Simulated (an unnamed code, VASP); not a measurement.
## AlGaN2: VASP beside the unnamed code

```
Al Ga N
1.0
     3.02216    0.00000    0.00000
     0.00000    3.02216    0.00000
     0.00000    0.00000    4.65806
Al Ga N
1 1 2
Direct
  0.50000 0.50000 0.50000
  0.00000 0.00000 0.00000
  0.50000 0.00000 0.74123
  0.00000 0.50000 0.25877
```

Alike in both runs: functional LDA; k mesh 8 × 8 × 6; occupations gaussian, width 0.05 eV; no spin polarisation.

The unnamed code relaxed the structure, and its values are those at the end. VASP's run is a single point on that final structure, the one shown.

|  | VASP | unnamed code |
| --- | --- | --- |
| version | VASP 6.6.1 | unnamed code |
| potentials or method | VASP PAW LDA potentials, release 64 (Al, Ga_d, N), cutoff 520 eV | scalar-relativistic, plane waves, PAW |
| valence electrons in the cell | 26 | 26 |

|  | VASP | unnamed code | unnamed code less VASP |
| --- | --- | --- | --- |
| gap on the k mesh at the Fermi level (eV) | 2.88 | 2.87 | -0.008 |
| least direct gap on the mesh (eV) | 2.88 | 2.87 | -0.008 |
| pressure (GPa) | 0.4 | -0.5 | -0.89 |
| rms of the force components (eV/Å) | 0.015 | 0.000 | -0.0145 |

LDA's correlation is that of Perdew and Zunger in VASP and of Perdew and Wang (1992) in the unnamed code. The unnamed code's warnings: stress scf threshold loose.

Time and hardware:

|  | VASP | unnamed code |
| --- | --- | --- |
| wall time | not given | 14 s |
| run on | 1 core | 1 thread |
| processor | Intel Xeon 6975P-C | AMD EPYC 7R43 (Zen 3) |
| launch command | `mpirun -np 1 vasp_std > vasp.out` | `dft run input.yaml --threads 1 --pin off --max-ram 2048MiB --backend cpu --events-out ev --progress --plain --runs-dir out` |

Each time is that of a single run on a host shared with other jobs, which can slow it. The unnamed code's time covers its whole relaxation, of 4 steps. The unnamed code was a development build.
